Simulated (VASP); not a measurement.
# Al3Ni5 (Cmmm) in VASP: single point with LDA

Aim: the single point of Al3Ni5 with LDA.

Everything below comes from runs of VASP 6.6.1. Logs are shortened: lines on timing, memory, paths and dates and some standing lists are left out, and cuts for length are marked.

## 1. The cell of the first run

The structure is orthorhombic, space group Cmmm (No. 65). Conventional cell: a = 6.510 Å, b = 7.308 Å, c = 3.683 Å, α = 90.00°, β = 90.00°, γ = 90.00°. Within 3.1 Å of Al (site symmetry mmm) lie 8 Ni at 2.35 to 2.45 Å and 4 Al at 2.75 Å. Within 3.3 Å of Al (site symmetry m2m) lie 10 Ni at 2.41 to 2.51 Å and 5 Al at 2.75 to 3.29 Å. Ni (site symmetry mmm) has 6 Al at 2.44 to 3.26 Å and 8 Ni at 2.45 to 2.58 Å within 3.3 Å. Within 3.3 Å of Ni (site symmetry 2/m) lie 6 Al at 2.45 to 2.47 Å and 8 Ni at 2.45 to 3.26 Å. Within 3.1 Å of Ni (site symmetry 2mm) lie 6 Al at 2.35 to 2.51 Å and 7 Ni at 2.58 to 2.91 Å.

## 2. Single point, LDA

File INCAR:

```
ALGO = Fast
EDIFF = 1E-6
ENCUT = 520
ISIF = 2
ISMEAR = 0
LASPH = T
LCHARG = F
LREAL = F
LWAVE = F
NBANDS = 40
NELM = 60
PREC = Accurate
SIGMA = 0.1
```

File KPOINTS:

```
k-points
0
Gamma
  8 8 10
```

File POSCAR:

```
Al3Ni5
1.0
    3.2550802362     -3.6541914283      0.0000000000
    3.2550802362      3.6541914283      0.0000000000
    0.0000000000      0.0000000000      3.6828944831
Al Ni
3 5
Direct
    0.5000000000      0.5000000000      0.0000000000
    0.7802639521      0.2197360479      0.5000000000
    0.2197360479      0.7802639521      0.5000000000
    0.0000000000      0.0000000000      0.0000000000
    0.0000000000      0.5000000000      0.0000000000
    0.5000000000      0.0000000000      0.0000000000
    0.2767659292      0.2767659292      0.5000000000
    0.7232340708      0.7232340708      0.5000000000
```

Potentials or basis: VASP PAW LDA potentials, release 64 (Al, Ni).

Launch:

```
> cat potpaw_LDA.64/Al/POTCAR potpaw_LDA.64/Ni/POTCAR > POTCAR
> mpirun -np 1 vasp_std > vasp.out
```

OUTCAR:

```text
EDIFF = 1E-6
   ENCUT = 520
   ISIF = 2
   ISMEAR = 0
   LASPH = T
   LREAL = F
   NELM = 60
   PREC = Accurate

 ion  position               nearest neighbor table
   1  0.500  0.500  0.000-   7 2.35   8 2.35   7 2.35   8 2.35   5 2.45   6 2.45   6 2.45   5 2.45
                             2 2.75   3 2.75   2 2.75   3 2.75
   2  0.780  0.220  0.500-   7 2.41   8 2.41   4 2.44   4 2.44   6 2.47   5 2.47   5 2.47   6 2.47
                             8 2.51   7 2.51   1 2.75   1 2.75   3 3.21   3 3.29   3 3.29
   3  0.220  0.780  0.500-   7 2.41   8 2.41   4 2.44   4 2.44   6 2.47   5 2.47   5 2.47   6 2.47
                             8 2.51   7 2.51   1 2.75   1 2.75   2 3.21   2 3.29   2 3.29
   4  0.000  0.000  0.000-   2 2.44   3 2.44   2 2.44   3 2.44   5 2.45   6 2.45   5 2.45   6 2.45
                             7 2.58   8 2.58   7 2.58   8 2.58
   5  0.000  0.500  0.000-   1 2.45   4 2.45   4 2.45   1 2.45   2 2.47   3 2.47   3 2.47   2 2.47
                             7 2.60   8 2.60   7 2.60   8 2.60
   6  0.500  0.000  0.000-   1 2.45   4 2.45   1 2.45   4 2.45   2 2.47   3 2.47   3 2.47   2 2.47
                             7 2.60   8 2.60   7 2.60   8 2.60
   7  0.277  0.277  0.500-   1 2.35   1 2.35   3 2.41   2 2.41   2 2.51   3 2.51   4 2.58   4 2.58
                             5 2.60   6 2.60   5 2.60   6 2.60   8 2.91
   8  0.723  0.723  0.500-   1 2.35   1 2.35   3 2.41   2 2.41   2 2.51   3 2.51   4 2.58   4 2.58
                             5 2.60   6 2.60   5 2.60   6 2.60   7 2.91

  LATTYP: Found a base centered orthorhombic cell.
 ALAT       =     6.5101604724
 B/A-ratio  =     1.1226117832
 C/A-ratio  =     0.5657148543

  Lattice vectors:

 A1 = (   3.2550802362,  -3.6541914283,   0.0000000000)
 A2 = (   3.2550802362,   3.6541914283,   0.0000000000)
 A3 = (   0.0000000000,   0.0000000000,   3.6828944831)

Analysis of symmetry for initial positions (statically):
=====================================================================
 Subroutine PRICEL returns:
 Original cell was already a primitive cell.

 Routine SETGRP: Setting up the symmetry group for a
 base centered orthorhombic supercell.

 Subroutine GETGRP returns: Found  8 space group operations
 (whereof  8 operations were pure point group operations)
 out of a pool of  8 trial point group operations.

The static configuration has the point symmetry D_2h.

Analysis of symmetry for dynamics (positions and initial velocities):
=====================================================================
 Subroutine PRICEL returns:
 Original cell was already a primitive cell.

 Routine SETGRP: Setting up the symmetry group for a
 base centered orthorhombic supercell.

 Subroutine GETGRP returns: Found  8 space group operations
 (whereof  8 operations were pure point group operations)
 out of a pool of  8 trial point group operations.

The dynamic configuration has the point symmetry D_2h.

 Subroutine INISYM returns: Found  8 space group operations
 (whereof  8 operations are pure point group operations),
 and found     1 'primitive' translations

----------------------------------------------------------------------------------------

                                     Primitive cell

  volume of cell :      87.6137

  direct lattice vectors                    reciprocal lattice vectors
     3.255080236 -3.654191428  0.000000000     0.153606045 -0.136829175  0.000000000
     3.255080236  3.654191428  0.000000000     0.153606045  0.136829175  0.000000000
     0.000000000  0.000000000  3.682894483     0.000000000  0.000000000  0.271525564

  length of vectors
     4.893737052  4.893737052  3.682894483     0.205711060  0.205711060  0.271525564

  position of ions in fractional coordinates (direct lattice)
     0.500000000  0.500000000  0.000000000
     0.780263952  0.219736048  0.500000000
     0.219736048  0.780263952  0.500000000
     0.000000000  0.000000000  0.000000000
     1.000000000  0.500000000  0.000000000
     0.500000000  1.000000000  0.000000000
     0.276765929  0.276765929  0.500000000
     0.723234071  0.723234071  0.500000000

  ion indices of the primitive-cell ions
   primitive index   ion index
                 1           1
                 2           2
                 3           3
                 4           4
                 5           5
                 6           6
                 7           7
                 8           8

----------------------------------------------------------------------------------------

 KPOINTS: k-points

Automatic generation of k-mesh.
 Grid dimensions read from file:
 generate k-points for:    8    8   10

 Generating k-lattice:

  Cartesian coordinates                     Fractional coordinates (reciprocal lattice)
     0.019200756 -0.017103647  0.000000000     0.125000000 -0.000000000  0.000000000
     0.019200756  0.017103647  0.000000000    -0.000000000  0.125000000  0.000000000
     0.000000000  0.000000000  0.027152556     0.000000000  0.000000000  0.100000000

  Length of vectors
     0.025713882  0.025713882  0.027152556

  Shift w.r.t. Gamma in fractional coordinates (k-lattice)
     0.000000000  0.000000000  0.000000000

 Subroutine IBZKPT returns following result:
 ===========================================

 Found    126 irreducible k-points:

 Following reciprocal coordinates:
            Coordinates               Weight
  0.000000  0.000000  0.000000      1.000000
  0.125000  0.000000  0.000000      4.000000
  0.250000  0.000000  0.000000      4.000000
  0.375000  0.000000  0.000000      4.000000
  0.500000  0.000000  0.000000      2.000000
  0.125000  0.125000  0.000000      2.000000
[... 16 lines left out ...]
  0.125000  0.000000  0.100000      8.000000
  0.250000  0.000000  0.100000      8.000000
 [... further k-points ...]
   k-points           NKPTS =    126   k-points in BZ     NKDIM =    126   number of bands    NBANDS=     40
   number of dos      NEDOS =    301   number of ions     NIONS =      8
   total plane-waves  NPLWV =  36288
   dimension x,y,z NGX =    36 NGY =   36 NGZ =   28
   dimension x,y,z NGXF=    72 NGYF=   72 NGZF=   56
   ions per type =               3   5
   NGX,Y,Z   is equivalent  to a cutoff of  12.23, 12.23, 12.64 a.u.
   NGXF,Y,Z  is equivalent  to a cutoff of  24.46, 24.46, 25.28 a.u.
 SYSTEM =  unknown system
   PREC   = accura    normal or accurate (medium, high low for compatibility)
   ISTART =      0    job   : 0-new  1-cont  2-samecut
   ICHARG =      2    charge: 1-file 2-atom 10-const
   ISPIN  =      1    spin polarized calculation?
   LNONCOLLINEAR =      F non collinear calculations
   LSORBIT =      F    spin-orbit coupling
   LASPH  =      T    aspherical Exc in radial PAW
   ENCUT  =  520.0 eV  38.22 Ry    6.18 a.u.   9.10  9.10  6.85*2*pi/ulx,y,z
   NELM   =     60;   NELMIN=  2; NELMDL= -5     # of ELM steps
   EDIFF  = 0.1E-05   stopping-criterion for ELM
   LREAL  =      F    real-space projection
   EDIFFG = 0.1E-04   stopping-criterion for IOM
   NSW    =      0    number of steps for IOM
   IBRION =     -1    ionic relax: 0-MD 1-quasi-New 2-CG
   NFREE  =      0    steps in history (QN), initial steepest desc. (CG)
   ISIF   =      2    stress and relaxation
   ISYM   =      2    0-nonsym 1-usesym 2-fastsym
   POTIM  = 0.5000    time-step for ionic-motion
   TEBEG  =    0.0;   TEEND  =   0.0 temperature during run
   PSTRESS=    0.0 pullay stress
   NELECT =      59.0000    total number of electrons
   NUPDOWN=      -1.0000    fix difference up-down
   EMIN   =  10.00;   EMAX   =-10.00  energy-range for DOS
   EFERMI =   0.00;   METHOD = LEGACY
   ISMEAR =     0;   SIGMA  =   0.10  broadening in eV -4-tet -1-fermi 0-gaus
   EFERMI_NEDOS =   21; number of points for ismear=-14 and -15
   IALGO  =     68    algorithm
   IMIX   =      4    mixing-type and parameters
     AMIX     =   0.40;   BMIX     =  1.00
     AMIX_MAG =   1.60;   BMIX_MAG =  1.00
  volume/ion in A,a.u.               =      10.95        73.91
  Fermi-wavevector in a.u.,A,eV,Ry     =   1.434943  2.711650 28.015244  2.059062
  Thomas-Fermi vector in A             =   2.554296
   LORBIT       =      0    0 simple, 1 ext, 2 COOP (PROOUT), +10 PAW based schemes
   GGA     = CA    functional components
   LHFCALC =     F    Hartree Fock is set to
   AEXX    =    0.0000 exact exchange contribution
   IVDW    =     0    specifies the selected vdW correction
   LEPSILON=     F    determine dielectric tensor
   LRPA    =     F    only Hartree local field effects (RPA)
 non-spin polarized calculation
 RMM-DIIS sequential band-by-band and
 Gauss-broadening in eV      SIGMA  =   0.10
  energy-cutoff  :      520.00
  volume of cell :       87.61
 maximum number of plane-waves:      2392
   NGX = 19   NGY = 19   NGZ = 13

 number of electron      58.9999966 magnetization

 Free energy of the ion-electron system (eV)
  ---------------------------------------------------
  ext. energy  EPLUGINS =         0.00000000
  ---------------------------------------------------
  free energy    TOTEN  =       -50.39851352 eV

  energy without entropy =      -50.37824759  energy(sigma->0) =      -50.38838055

 E-fermi :  10.3864     XC(G=0): -12.9363

 val. band max:       10.3845260277   @ k =   0.3750   0.0000   0.0000
 cond. band min:      10.3873341655   @ k =  -0.3750   0.3750   0.4000
 fundamental gap:      0.0028081378
 Fermi energy:        10.3863742519

 k-point     1 :       0.0000    0.0000    0.0000
  band No.  band energies     occupation
      1      -0.6826      2.00000
      2       4.1634      2.00000
      3       4.2925      2.00000
      4       5.1847      2.00000
      5       5.7490      2.00000
      6       5.9686      2.00000
[... 32 lines left out ...]
     39      17.5248      0.00000
     40      17.6113      0.00000

 k-point     2 :       0.1250    0.0000    0.0000
  band No.  band energies     occupation
      1      -0.5818      2.00000
      2       3.5946      2.00000
      3       4.4933      2.00000
      4       5.2089      2.00000
      5       5.6968      2.00000
      6       6.1800      2.00000
[... 32 lines left out ...]
     39      17.6837      0.00000
     40      18.0448      0.00000

 k-point     3 :       0.2500    0.0000    0.0000
  band No.  band energies     occupation
      1      -0.2830      2.00000
      2       2.6878      2.00000
      3       4.6872      2.00000
      4       5.2850      2.00000
      5       5.7627      2.00000
      6       6.1956      2.00000
[... 32 lines left out ...]
     39      17.9448      0.00000
     40      18.7366      0.00000

 k-point     4 :       0.3750    0.0000    0.0000
  band No.  band energies     occupation
      1       0.1990      2.00000
      2       1.7716      2.00000
      3       4.9348      2.00000
      4       5.3284      2.00000
      5       5.7477      2.00000
      6       6.2321      2.00000
[... 32 lines left out ...]
     39      17.7943      0.00000
     40      18.0513      0.00000
[... 772 lines left out ...]
     39      17.2734      0.00000
     40      17.6437      0.00000

 k-point    23 :       0.1250    0.0000    0.1000
  band No.  band energies     occupation
      1      -0.4693      2.00000
      2       3.6586      2.00000
      3       4.5280      2.00000
      4       5.2707      2.00000
      5       5.7070      2.00000
      6       6.2353      2.00000
[... 32 lines left out ...]
     39      17.8520      0.00000
     40      18.1330      0.00000

 k-point    24 :       0.2500    0.0000    0.1000
  band No.  band energies     occupation
      1      -0.1719      2.00000
      2       2.7750      2.00000
      3       4.7249      2.00000
      4       5.3362      2.00000
      5       5.7882      2.00000
      6       6.2331      2.00000
[... 32 lines left out ...]
     39      17.7949      0.00000
     40      18.0478      0.00000

 [... further k-points ...]

------------------------ aborting loop because EDIFF is reached ----------------------------------------

  FORCE on cell =-STRESS in cart. coord.  units (eV):
  Direction    XX          YY          ZZ          XY          YZ          ZX
  --------------------------------------------------------------------------------------
  -------------------------------------------------------------------------------------
  Total        0.1120377      0.1822658      0.2387432      0.0000000      0.0000000      0.0000000
  in kB        2.0488143      3.3330627      4.3658559      0.0000000      0.0000000      0.0000000
  external PRESSURE =       3.2492443 kB  Pullay stress =       0.0000000 kB

 VOLUME and BASIS-vectors are now :
 -----------------------------------------------------------------------------
  energy-cutoff  :      520.00
  volume of cell :       87.61
      direct lattice vectors                 reciprocal lattice vectors
     3.255080236 -3.654191428  0.000000000     0.153606045 -0.136829175  0.000000000
     3.255080236  3.654191428  0.000000000     0.153606045  0.136829175  0.000000000
     0.000000000  0.000000000  3.682894483     0.000000000  0.000000000  0.271525564

 POSITION                                       TOTAL-FORCE (eV/Angst)
 -----------------------------------------------------------------------------------
      3.25508      0.00000      0.00000         0.000000     -0.000000     -0.000000
      3.25508     -2.04828      1.84145         0.000000     -0.009266     -0.000000
      3.25508      2.04828      1.84145         0.000000      0.009266      0.000000
      0.00000      0.00000      0.00000         0.000000      0.000000     -0.000000
      1.62754      1.82710      0.00000         0.000000      0.000000     -0.000000
      1.62754     -1.82710      0.00000         0.000000      0.000000     -0.000000
      1.80179      0.00000      1.84145        -0.005965      0.000000     -0.000000
      4.70837      0.00000      1.84145         0.005965      0.000000     -0.000000
 -----------------------------------------------------------------------------------
    total drift:                                0.000000     -0.000000      0.000000

  FREE ENERGIE OF THE ION-ELECTRON SYSTEM (eV)
  ---------------------------------------------------
  free  energy   TOTEN  =       -50.3985135211 eV

  energy  without entropy=      -50.3782475884  energy(sigma->0) =      -50.38838055
```

Run time: 3.5 min. Hardware: 1 thread of AMD EPYC 9R45 (Zen 5), shared host; peak memory 0.37 GiB.

What came out:

```
Free energy            : -50.3985 eV
Pressure               : 0.3 GPa
Largest force          : 0.009 eV/Å
Band gap on the k mesh : zero (an odd number of electrons rules out a gap without spin polarisation)
```

Forces in eV/Å, atoms in the order of the input:
```
Al   0.000  0.000  0.000
Al   0.000 -0.009  0.000
Al   0.000  0.009  0.000
Ni   0.000  0.000  0.000
Ni   0.000  0.000  0.000
Ni   0.000  0.000  0.000
Ni  -0.006  0.000  0.000
Ni   0.006  0.000  0.000
```

Stress tensor (GPa, compression positive):
```
0.20 0.00 0.00
0.00 0.33 0.00
0.00 0.00 0.44
```

Levels at points of the mesh, in eV from the Fermi level:
| k point | band 26 | band 27 | band 28 | band 29 | band 30 | band 31 | band 32 | band 33 |
| --- | --- | --- | --- | --- | --- | --- | --- | --- |
| (0.00, 0.00, 0.00) | -0.99 | -0.90 | -0.79 | -0.68 | -0.61 | 0.08 | 0.47 | 2.07 |
| (0.50, 0.00, 0.00) | -1.05 | -1.04 | -0.82 | -0.31 | -0.28 | 1.20 | 2.05 | 2.30 |
| (0.50, 0.50, 0.00) | -1.18 | -1.15 | -1.09 | -0.61 | 3.21 | 3.39 | 3.62 | 3.79 |
| (0.00, 0.00, 0.50) | -1.50 | -1.28 | -1.17 | -0.76 | -0.76 | -0.38 | 2.23 | 2.57 |
| (0.50, 0.00, 0.50) | -1.31 | -1.22 | -1.15 | -0.60 | 0.71 | 1.01 | 1.02 | 1.06 |
| (0.50, 0.50, 0.50) | -1.42 | -1.32 | -1.32 | -1.11 | -0.15 | -0.13 | 0.10 | 0.14 |

Spin polarisation is off, so any magnetic state and its effect on volume and gap are missing.
